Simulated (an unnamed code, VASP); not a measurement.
# SBr3: VASP beside the unnamed code

```
CELL_PARAMETERS angstrom
-1.94152 1.94152 8.12064
1.94152 -1.94152 8.12064
1.94152 1.94152 -8.12064
ATOMIC_POSITIONS crystal
Br 0.50000 0.50000 0.00000
Br 0.25000 0.75000 0.50000
Br 0.75000 0.25000 0.50000
S 0.00000 0.00000 0.00000
```

Alike in both runs: task single point; functional PBE; k mesh 10 × 10 × 10; occupations fermi-dirac, width 0.05 eV; no spin polarisation.

```csv
,VASP,unnamed code
version,VASP 6.6.1,unnamed code
potentials or method,"VASP PAW PBE potentials, release 64 (Br, S)",unnamed-code PAW
plane-wave cutoff (eV),520,420
valence electrons in the cell,27,27
```

|  | VASP | unnamed code | unnamed code less VASP |
| --- | --- | --- | --- |
| gap on the k mesh at the Fermi level (eV) | none | none | - |
| pressure (GPa) | 0.2 | 0.2 | +0.02 |

A gap of «none» marks a metal or a gap that the smearing closes.

Run times:

- unnamed code: 5.3 s of wall time on 2 threads of an Arm Neoverse V2, started by `dft run input.yaml --threads 2 --pin off --max-ram 5120MiB --backend cpu --events-out ev --progress --plain --runs-dir out`.

Each run was timed once on a host shared with other jobs, which can slow it. A time includes anything else that the run computed. The unnamed code was a development build.
